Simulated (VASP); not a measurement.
# ZnCdH4 (F-43m) in VASP: notebook

The runs below take ZnCdH4 through single point, with PBE.

Everything below comes from runs of VASP 6.6.1. Logs are shortened: lines on timing, memory, paths and dates and some standing lists are left out, and cuts for length are marked.

## Step 1: The cell of the first run

It takes space group F-43m (No. 216, cubic). Conventional cell: a = 6.329 Å, b = 6.329 Å, c = 6.329 Å, α = 90.00°, β = 90.00°, γ = 90.00°. Zn (site symmetry -43m) has 12 H at 2.62 Å and 4 Cd at 2.74 Å within 3.5 Å. Within 3.5 Å of Cd (site symmetry -43m) lie 12 H at 2.62 Å and 4 Zn at 2.74 Å. Within 2.9 Å of H (site symmetry 3m) lie 6 H at 2.23 to 2.25 Å and 3 Zn at 2.62 Å and 3 Cd at 2.62 Å.

The cell was generated, and may not be a known phase.

## Step 2: Single point, PBE

INCAR

```
SYSTEM = ZnCdH4
PREC = Accurate ; ENCUT = 500
EDIFF = 1E-6 ; ISMEAR = 0
SIGMA = 0.1 ; LREAL = .FALSE.
LASPH = .TRUE. ; NELM = 120
ALGO = Normal ; ISIF = 2
LWAVE = .FALSE. ; LCHARG = .FALSE.
GGA = PE ; NBANDS = 23
GGA_COMPAT = .FALSE.
```

KPOINTS

```
regular mesh
0
G
  6 6 6
  0 0 0
```

POSCAR

```
ZnCdH4
1.0
    0.0000000000      3.1642906200      3.1642906200
    3.1642906200      0.0000000000      3.1642906200
    3.1642906200      3.1642906200      0.0000000000
Zn Cd H
1 1 4
Direct
    0.0000000000      0.0000000000      0.0000000000
    0.7500000000      0.7500000000      0.7500000000
    0.8769448700      0.3743517100      0.3743517100
    0.3743517100      0.3743517100      0.3743517100
    0.3743517100      0.3743517100      0.8769448700
    0.3743517100      0.8769448700      0.3743517100
```

Potentials or basis: VASP PAW PBE potentials, release 64 (Zn, Cd, H).

On the command line:

```
> cat potpaw_PBE.64/Zn/POTCAR potpaw_PBE.64/Cd/POTCAR potpaw_PBE.64/H/POTCAR > POTCAR
> mpirun -np 1 vasp_std > vasp.out
```

OUTCAR:

```text
SYSTEM = ZnCdH4
   PREC = Accurate
   ENCUT = 500
   EDIFF = 1E-6
   ISMEAR = 0
   LREAL = .FALSE.
   LASPH = .TRUE.
   NELM = 120
   ISIF = 2
   GGA = PE

 ion  position               nearest neighbor table
   1  0.000  0.000  0.000-   2 2.74   2 2.74   2 2.74   2 2.74
   2  0.750  0.750  0.750-   1 2.74   1 2.74   1 2.74   1 2.74
   3  0.877  0.374  0.374-
   4  0.374  0.374  0.374-
   5  0.374  0.374  0.877-
   6  0.374  0.877  0.374-

  LATTYP: Found a face centered cubic cell.
 ALAT       =     6.3285812400

  Lattice vectors:

 A1 = (   0.0000000000,   3.1642906200,   3.1642906200)
 A2 = (   3.1642906200,   0.0000000000,   3.1642906200)
 A3 = (   3.1642906200,   3.1642906200,   0.0000000000)

Analysis of symmetry for initial positions (statically):
=====================================================================
 Subroutine PRICEL returns:
 Original cell was already a primitive cell.

 Routine SETGRP: Setting up the symmetry group for a
 face centered cubic supercell.

 Subroutine GETGRP returns: Found 24 space group operations
 (whereof 24 operations were pure point group operations)
 out of a pool of 48 trial point group operations.

The static configuration has the point symmetry T_d .

Analysis of symmetry for dynamics (positions and initial velocities):
=====================================================================
 Subroutine PRICEL returns:
 Original cell was already a primitive cell.

 Routine SETGRP: Setting up the symmetry group for a
 face centered cubic supercell.

 Subroutine GETGRP returns: Found 24 space group operations
 (whereof 24 operations were pure point group operations)
 out of a pool of 48 trial point group operations.

The dynamic configuration has the point symmetry T_d .

 Subroutine INISYM returns: Found 24 space group operations
 (whereof 24 operations are pure point group operations),
 and found     1 'primitive' translations

----------------------------------------------------------------------------------------

                                     Primitive cell

  volume of cell :      63.3664

  direct lattice vectors                    reciprocal lattice vectors
     0.000000000  3.164290620  3.164290620    -0.158013299  0.158013299  0.158013299
     3.164290620  0.000000000  3.164290620     0.158013299 -0.158013299  0.158013299
     3.164290620  3.164290620  0.000000000     0.158013299  0.158013299 -0.158013299

  length of vectors
     4.474982710  4.474982710  4.474982710     0.273687062  0.273687062  0.273687062

  position of ions in fractional coordinates (direct lattice)
     0.000000000  0.000000000  0.000000000
     0.750000000  0.750000000  0.750000000
     0.876944870  0.374351710  0.374351710
     0.374351710  0.374351710  0.374351710
     0.374351710  0.374351710  0.876944870
     0.374351710  0.876944870  0.374351710

  ion indices of the primitive-cell ions
   primitive index   ion index
                 1           1
                 2           2
                 3           3
                 4           4
                 5           5
                 6           6

----------------------------------------------------------------------------------------

 KPOINTS: regular mesh

Automatic generation of k-mesh.
 Grid dimensions read from file:
 generate k-points for:    6    6    6

 Generating k-lattice:

  Cartesian coordinates                     Fractional coordinates (reciprocal lattice)
    -0.026335550  0.026335550  0.026335550     0.166666667  0.000000000  0.000000000
     0.026335550 -0.026335550  0.026335550     0.000000000  0.166666667  0.000000000
     0.026335550  0.026335550 -0.026335550     0.000000000  0.000000000  0.166666667

  Length of vectors
     0.045614510  0.045614510  0.045614510

  Shift w.r.t. Gamma in fractional coordinates (k-lattice)
     0.000000000  0.000000000  0.000000000

 Subroutine IBZKPT returns following result:
 ===========================================

 Found     16 irreducible k-points:

 Following reciprocal coordinates:
            Coordinates               Weight
  0.000000  0.000000  0.000000      1.000000
  0.166667  0.000000  0.000000      8.000000
  0.333333  0.000000  0.000000      8.000000
  0.500000  0.000000  0.000000      4.000000
  0.166667  0.166667  0.000000      6.000000
  0.333333  0.166667  0.000000     24.000000
[... 8 lines left out ...]
 -0.333333  0.333333  0.166667     24.000000
 -0.333333  0.500000  0.166667     12.000000
   k-points           NKPTS =     16   k-points in BZ     NKDIM =     16   number of bands    NBANDS=     23
   number of dos      NEDOS =    301   number of ions     NIONS =      6
   total plane-waves  NPLWV =  46656
   dimension x,y,z NGX =    36 NGY =   36 NGZ =   36
   dimension x,y,z NGXF=    72 NGYF=   72 NGZF=   72
   ions per type =               1   1   4
   NGX,Y,Z   is equivalent  to a cutoff of  13.37, 13.37, 13.37 a.u.
   NGXF,Y,Z  is equivalent  to a cutoff of  26.75, 26.75, 26.75 a.u.
 SYSTEM =  ZnCdH4
   PREC   = accura    normal or accurate (medium, high low for compatibility)
   ISTART =      0    job   : 0-new  1-cont  2-samecut
   ICHARG =      2    charge: 1-file 2-atom 10-const
   ISPIN  =      1    spin polarized calculation?
   LNONCOLLINEAR =      F non collinear calculations
   LSORBIT =      F    spin-orbit coupling
   LASPH  =      T    aspherical Exc in radial PAW
   ENCUT  =  500.0 eV  36.75 Ry    6.06 a.u.   8.16  8.16  8.16*2*pi/ulx,y,z
   NELM   =    120;   NELMIN=  2; NELMDL= -5     # of ELM steps
   EDIFF  = 0.1E-05   stopping-criterion for ELM
   LREAL  =      F    real-space projection
   EDIFFG = 0.1E-04   stopping-criterion for IOM
   NSW    =      0    number of steps for IOM
   IBRION =     -1    ionic relax: 0-MD 1-quasi-New 2-CG
   NFREE  =      0    steps in history (QN), initial steepest desc. (CG)
   ISIF   =      2    stress and relaxation
   ISYM   =      2    0-nonsym 1-usesym 2-fastsym
   POTIM  = 0.5000    time-step for ionic-motion
   TEBEG  =    0.0;   TEEND  =   0.0 temperature during run
   PSTRESS=    0.0 pullay stress
   NELECT =      28.0000    total number of electrons
   NUPDOWN=      -1.0000    fix difference up-down
   EMIN   =  10.00;   EMAX   =-10.00  energy-range for DOS
   EFERMI =   0.00;   METHOD = LEGACY
   ISMEAR =     0;   SIGMA  =   0.10  broadening in eV -4-tet -1-fermi 0-gaus
   EFERMI_NEDOS =   21; number of points for ismear=-14 and -15
   IALGO  =     38    algorithm
   IMIX   =      4    mixing-type and parameters
     AMIX     =   0.40;   BMIX     =  1.00
     AMIX_MAG =   1.60;   BMIX_MAG =  1.00
  volume/ion in A,a.u.               =      10.56        71.27
  Fermi-wavevector in a.u.,A,eV,Ry     =   1.246927  2.356351 21.154716  1.554828
  Thomas-Fermi vector in A             =   2.381083
   LORBIT       =      0    0 simple, 1 ext, 2 COOP (PROOUT), +10 PAW based schemes
   GGA     = PE    functional components
   LHFCALC =     F    Hartree Fock is set to
   AEXX    =    0.0000 exact exchange contribution
   IVDW    =     0    specifies the selected vdW correction
   LEPSILON=     F    determine dielectric tensor
   LRPA    =     F    only Hartree local field effects (RPA)
 non-spin polarized calculation
 Gauss-broadening in eV      SIGMA  =   0.10
  energy-cutoff  :      500.00
  volume of cell :       63.37
 maximum number of plane-waves:      1639
 NGX is ok and might be reduce to    36

 number of electron      27.9999991 magnetization

 Free energy of the ion-electron system (eV)
  ---------------------------------------------------
  ext. energy  EPLUGINS =         0.00000000
  ---------------------------------------------------
  free energy    TOTEN  =        -9.10825936 eV

  energy without entropy =       -9.09985985  energy(sigma->0) =       -9.10405960

 E-fermi :   0.8073     XC(G=0): -10.0432

 val. band max:        0.7392147220   @ k =  -0.3333   0.3333   0.0000
 cond. band min:       0.8729736137   @ k =   0.3333   0.0000   0.0000
 fundamental gap:      0.1337588918
 Fermi energy:         0.8073051145

 k-point     1 :       0.0000    0.0000    0.0000
  band No.  band energies     occupation
      1      -8.2239      2.00000
      2      -7.9122      2.00000
      3      -7.9122      2.00000
      4      -7.9122      2.00000
      5      -7.7798      2.00000
      6      -7.7798      2.00000
[... 15 lines left out ...]
     22       6.0868      0.00000
     23      10.5252      0.00000

 k-point     2 :       0.1667    0.0000    0.0000
  band No.  band energies     occupation
      1      -7.9912      2.00000
      2      -7.9102      2.00000
      3      -7.9102      2.00000
      4      -7.8368      2.00000
      5      -7.7710      2.00000
      6      -7.7710      2.00000
[... 15 lines left out ...]
     22       8.6380      0.00000
     23      11.8237      0.00000

 k-point     3 :       0.3333    0.0000    0.0000
  band No.  band energies     occupation
      1      -7.9963      2.00000
      2      -7.8990      2.00000
      3      -7.8990      2.00000
      4      -7.7615      2.00000
      5      -7.7615      2.00000
      6      -6.9533      2.00000
[... 15 lines left out ...]
     22      11.5585      0.00000
     23      14.0451      0.00000

 k-point     4 :       0.5000    0.0000    0.0000
  band No.  band energies     occupation
      1      -8.0148      2.00000
      2      -7.8894      2.00000
      3      -7.8894      2.00000
      4      -7.7612      2.00000
      5      -7.7612      2.00000
      6      -6.5538      2.00000
[... 15 lines left out ...]
     22      10.8536      0.00000
     23      13.0830      0.00000

 k-point     5 :       0.1667    0.1667    0.0000
  band No.  band energies     occupation
      1      -7.9744      2.00000
      2      -7.8884      2.00000
      3      -7.8884      2.00000
      4      -7.8588      2.00000
      5      -7.7506      2.00000
      6      -7.7254      2.00000
[... 15 lines left out ...]
     22       8.1331      0.00000
     23      10.9049      0.00000

 k-point     6 :       0.3333    0.1667    0.0000
  band No.  band energies     occupation
      1      -7.9873      2.00000
      2      -7.9162      2.00000
      3      -7.8707      2.00000
      4      -7.8209      2.00000
      5      -7.7316      2.00000
      6      -7.0416      2.00000
[... 15 lines left out ...]
     22      11.0740      0.00000
     23      12.5577      0.00000

 k-point     7 :       0.5000    0.1667    0.0000
  band No.  band energies     occupation
      1      -7.9942      2.00000
      2      -7.9173      2.00000
      3      -7.8689      2.00000
      4      -7.8162      2.00000
      5      -7.7386      2.00000
      6      -6.4915      2.00000
[... 145 lines left out ...]
     22      13.0409      0.00000
     23      13.4005      0.00000

 k-point    13 :       0.5000    0.5000    0.0000
  band No.  band energies     occupation
      1      -8.0414      2.00000
      2      -7.9962      2.00000
      3      -7.8223      2.00000
      4      -7.8223      2.00000
      5      -7.6576      2.00000
      6      -6.4360      2.00000
[... 15 lines left out ...]
     22      12.8532      0.00000
     23      13.0391      0.00000

 k-point    14 :       0.5000    0.3333    0.1667
  band No.  band energies     occupation
      1      -7.9898      2.00000
      2      -7.9180      2.00000
      3      -7.8925      2.00000
      4      -7.8172      2.00000
      5      -7.7241      2.00000
      6      -6.4791      2.00000
[... 15 lines left out ...]
     22      12.0061      0.00000
     23      12.4701      0.00000

 k-point    15 :      -0.3333    0.3333    0.1667
  band No.  band energies     occupation
      1      -7.9828      2.00000
      2      -7.9209      2.00000
      3      -7.9115      2.00000
      4      -7.8073      2.00000
      5      -7.7287      2.00000
      6      -6.4358      2.00000
[... 15 lines left out ...]
     22      12.3431      0.00000
     23      14.1770      0.00000

 k-point    16 :      -0.3333    0.5000    0.1667
  band No.  band energies     occupation
      1      -8.0080      2.00000
      2      -7.9581      2.00000
      3      -7.8827      2.00000
      4      -7.8060      2.00000
      5      -7.6969      2.00000
      6      -6.4178      2.00000
[... 15 lines left out ...]
     22      12.5440      0.00000
     23      13.6872      0.00000

------------------------ aborting loop because EDIFF is reached ----------------------------------------

  FORCE on cell =-STRESS in cart. coord.  units (eV):
  Direction    XX          YY          ZZ          XY          YZ          ZX
  --------------------------------------------------------------------------------------
  -------------------------------------------------------------------------------------
  Total       -3.2474991     -3.2474991     -3.2474991      0.0000000     -0.0000000      0.0000000
  in kB      -82.1108464    -82.1108464    -82.1108464      0.0000000     -0.0000000      0.0000000
  external PRESSURE =     -82.1108464 kB  Pullay stress =       0.0000000 kB

 VOLUME and BASIS-vectors are now :
 -----------------------------------------------------------------------------
  energy-cutoff  :      500.00
  volume of cell :       63.37
      direct lattice vectors                 reciprocal lattice vectors
     0.000000000  3.164290620  3.164290620    -0.158013299  0.158013299  0.158013299
     3.164290620  0.000000000  3.164290620     0.158013299 -0.158013299  0.158013299
     3.164290620  3.164290620  0.000000000     0.158013299  0.158013299 -0.158013299

 POSITION                                       TOTAL-FORCE (eV/Angst)
 -----------------------------------------------------------------------------------
      0.00000      0.00000      0.00000         0.000000     -0.000000     -0.000000
      4.74644      4.74644      4.74644         0.000000     -0.000000     -0.000000
      2.36912      3.95947      3.95947        -0.026736      0.026736      0.026736
      2.36912      2.36912      2.36912        -0.026736     -0.026736     -0.026736
      3.95947      3.95947      2.36912         0.026736      0.026736     -0.026736
      3.95947      2.36912      3.95947         0.026736     -0.026736      0.026736
 -----------------------------------------------------------------------------------
    total drift:                               -0.000000     -0.000000      0.000000

  FREE ENERGIE OF THE ION-ELECTRON SYSTEM (eV)
  ---------------------------------------------------
  free  energy   TOTEN  =        -9.1082593559 eV

  energy  without entropy=       -9.0998598525  energy(sigma->0) =       -9.10405960
```

Wall time 21 s (1 thread of Intel Xeon (Emerald Rapids), shared host); peak memory 0.21 GiB.

What came out:

* Free energy: -9.1083 eV
* Pressure: -8.2 GPa
* Largest force: 0.046 eV/Å
* Band gap on the k mesh: zero (bands 14 and 15 overlap by 1.10 eV)

Forces on the atoms (eV/Å):
```
Zn   0.000  0.000  0.000
Cd   0.000  0.000  0.000
H   -0.027  0.027  0.027
H   -0.027 -0.027 -0.027
H    0.027  0.027 -0.027
H    0.027 -0.027  0.027
```

Levels at points of the mesh, in eV from the Fermi level:
| k point | band 11 | band 12 | band 13 | band 14 | band 15 | band 16 | band 17 | band 18 |
| --- | --- | --- | --- | --- | --- | --- | --- | --- |
| (0.00, 0.00, 0.00) | -7.01 | 0.19 | 0.19 | 0.19 | 0.92 | 4.64 | 4.64 | 4.64 |
| (0.50, 0.00, 0.00) | -6.34 | -5.50 | 0.09 | 0.09 | 0.55 | 2.37 | 2.40 | 2.40 |
| (0.50, 0.50, 0.00) | -5.10 | -4.88 | -1.94 | -1.94 | -0.79 | -0.52 | 5.41 | 5.41 |

Caveat: the cell stands under tension.

## Step 3: Single point, PBE

This run uses another cell than the first one, of 9.32 Å³/atom.

INCAR

```
SYSTEM = ZnCdH4
ALGO     = Normal         ! electronic algorithm
EDIFF    = 1E-6           ! SCF threshold, eV
ENCUT    = 500            ! plane-wave cutoff, eV
GGA      = PE             ! functional
GGA_COMPAT= .FALSE.      
ISIF     = 2              ! what is computed and relaxed
ISMEAR   = 0              ! smearing method
LASPH    = .TRUE.         ! aspherical terms in the spheres
LCHARG   = .TRUE.         ! write CHGCAR
LELF     = .TRUE.         ! ELF
LREAL    = .FALSE.        ! projectors in reciprocal space
LVHAR    = .TRUE.       
LWAVE    = .FALSE.        ! write WAVECAR
NBANDS   = 23             ! bands
NELM     = 120            ! most SCF steps
PREC     = Accurate       ! precision mode
SIGMA    = 0.1            ! smearing width, eV
```

KPOINTS

```
k-points
0
G
  10 10 10
  0 0 0
```

POSCAR

```
ZnCdH4
1.0
    0.0000000000      3.0352792715      3.0352792715
    3.0352792715      0.0000000000      3.0352792715
    3.0352792715      3.0352792715      0.0000000000
Zn Cd H
1 1 4
Direct
    0.0000000000      0.0000000000      0.0000000000
    0.2500000000      0.2500000000      0.2500000000
    0.6674404514      0.6674404514      0.9976786457
    0.6674404514      0.9976786457      0.6674404514
    0.6674404514      0.6674404514      0.6674404514
    0.9976786457      0.6674404514      0.6674404514
```

Potentials or basis: VASP PAW PBE potentials, release 64 (Zn, Cd, H).

On the command line:

```
> cat potpaw_PBE.64/Zn/POTCAR potpaw_PBE.64/Cd/POTCAR potpaw_PBE.64/H/POTCAR > POTCAR
> mpirun -np 1 vasp_std > vasp.out
```

It used 35 s of CPU time on 1 thread of Intel(R) Xeon(R) Processor (Emerald Rapids) (shared host).

It converged, with:

```yaml
Free_energy: -9.6696 eV
Pressure: 0.2 GPa
Band_gap_on_the_k_mesh: zero (bands 14 and 15 overlap by 2.53 eV)
```

Levels at points of the mesh, in eV from the Fermi level:
| k point | band 11 | band 12 | band 13 | band 14 | band 15 | band 16 | band 17 | band 18 |
| --- | --- | --- | --- | --- | --- | --- | --- | --- |
| (0.00, 0.00, 0.00) | -7.16 | -2.26 | 0.35 | 0.35 | 0.35 | 4.48 | 4.48 | 4.48 |
| (0.50, 0.00, 0.00) | -7.18 | -5.73 | -0.75 | 0.28 | 0.28 | 2.51 | 2.51 | 3.51 |
| (0.50, 0.50, 0.00) | -7.15 | -5.01 | -2.19 | -2.19 | -2.00 | 0.85 | 6.29 | 6.29 |

The gap in the log of VASP goes by the Fermi energy; the results here count the filled bands.